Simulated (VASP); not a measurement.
Set up this calculation in VASP 6.6.1, as the native input.

```yaml
Task: single point
Functional: PBE
Potentials_or_basis: VASP PAW PBE potentials, release 64 (Er, O)
Cutoff: 600 eV
k_mesh: 9 × 9 × 9
Occupations: fermi-dirac, width 0.05 eV
Spin: collinear spin, ferromagnetic start
Starting_moments: "[4.5, 0.0] μB"
Dipole_correction: no
Further_INCAR_settings: ALGO = Normal; EDIFF = 1e-06; NBANDS = 25
```

The structure of ErO lies in POSCAR:

```
ErO
1.0
    0.0000000000      2.5020698400      2.5020698400
    2.5020698400      0.0000000000      2.5020698400
    2.5020698400      2.5020698400      0.0000000000
Er O
1 1
Direct
    0.0000000000      0.0000000000      0.0000000000
    0.2500000000      0.2500000000      0.2500000000
```

These files were run (other wordings do the same):

INCAR

```
ALGO     = Normal         # electronic algorithm
EDIFF    = 1E-6           # SCF threshold, eV
ENCUT    = 600            # plane-wave cutoff, eV
GGA      = PE             # functional
GGA_COMPAT= False        
ISIF     = 2              # what is computed and relaxed
ISMEAR   = -1             # smearing method
ISPIN    = 2              # spin polarisation
LASPH    = True           # aspherical terms in the spheres
LCHARG   = False          # write CHGCAR
LMAXMIX  = 6              # l up to which the mixer works
LORBIT   = 11             # projections on sites
LREAL    = False          # projectors in reciprocal space
LWAVE    = False          # write WAVECAR
MAGMOM   = 4.5 0          # initial moments
NBANDS   = 25             # bands
NELM     = 200            # most SCF steps
PREC     = Accurate       # precision mode
SIGMA    = 0.05           # smearing width, eV
```

KPOINTS

```
k-points
0
Gamma
  9 9 9
```

Potentials or basis: VASP PAW PBE potentials, release 64 (Er, O).

Launch:

```sh
$ cat potpaw_PBE.64/Er/POTCAR potpaw_PBE.64/O/POTCAR > POTCAR
$ mpirun -np 1 vasp_std > vasp.out
```

Results of the run:

| Item | Value |
| --- | --- |
| Pressure | 18.6 GPa |
| Net moment | 2.04 μB per cell |
| Site moments | Er +2.26; O +0.02 μB |
| Valence electrons inside the program's atomic spheres | Er 19.87; O 5.08 |

Caveat: the magnetic or orbital state may not be the lowest; the cell stands under pressure.

Wall time 4.6 min on 1 thread of Intel Xeon 8481C, on a shared host, peak memory 0.22 GiB.
